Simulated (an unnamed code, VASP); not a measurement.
## TePb in VASP and in the unnamed code

```xyz
2
Lattice="0.0000 3.0854 3.0854 3.0854 0.0000 3.0854 3.0854 3.0854 0.0000" Properties=species:S:1:pos:R:3 pbc="T T T"
Pb    0.0000    0.0000    0.0000
Te    3.0854    3.0854    3.0854
```

Alike in both runs: task relaxation of cell and atoms; functional PBE; k mesh 11 × 11 × 11; occupations fermi-dirac, width 0.1 eV; no spin polarisation.

|  | VASP | unnamed code |
| --- | --- | --- |
| version | VASP 6.6.1 | unnamed code |
| potentials or method | VASP PAW PBE potentials, release 64 (Pb_d, Te) | PAW with the unnamed code's default frozen-core files, scalar-relativistic |
| plane-wave cutoff (eV) | 600 | 420 |
| valence electrons in the cell | 20 | 30 |

The unnamed code gave:

```
relaxed volume (Å³/atom)                                        : 35.40
relaxed length of the cell vector where the two differ most in proportion (Å) : 4.644
```

Problem. Estimate VASP's values.

Solution. Relaxed volume (Å³/atom): 35.39; relaxed length of the cell vector where the two differ most in proportion (Å): 4.643.

VASP's potentials hold 20 valence electrons a cell and the unnamed code's 30, so a difference there can come from the potentials and not from the codes.

Spin-orbit coupling is off throughout. Noted on VASP's run: the volume moved by over 15 %.

Time and hardware:

|  | VASP | unnamed code |
| --- | --- | --- |
| wall time | not given | 11 s |
| run on | 1 core | 1 thread |
| processor | Intel Xeon 8259CL | Intel Xeon 6975P-C (Granite Rapids) |
| launch command | `mpirun -np 1 vasp_std > vasp.out` | `dft run input.yaml --threads 1 --pin off --max-ram 3584MiB --backend cpu --events-out ev --progress --plain --runs-dir out` |

Each run was timed once on a shared host, so it is rough. The unnamed code's time covers its whole relaxation, of 5 steps. The unnamed code was a development build. These times show the scale of the cost.
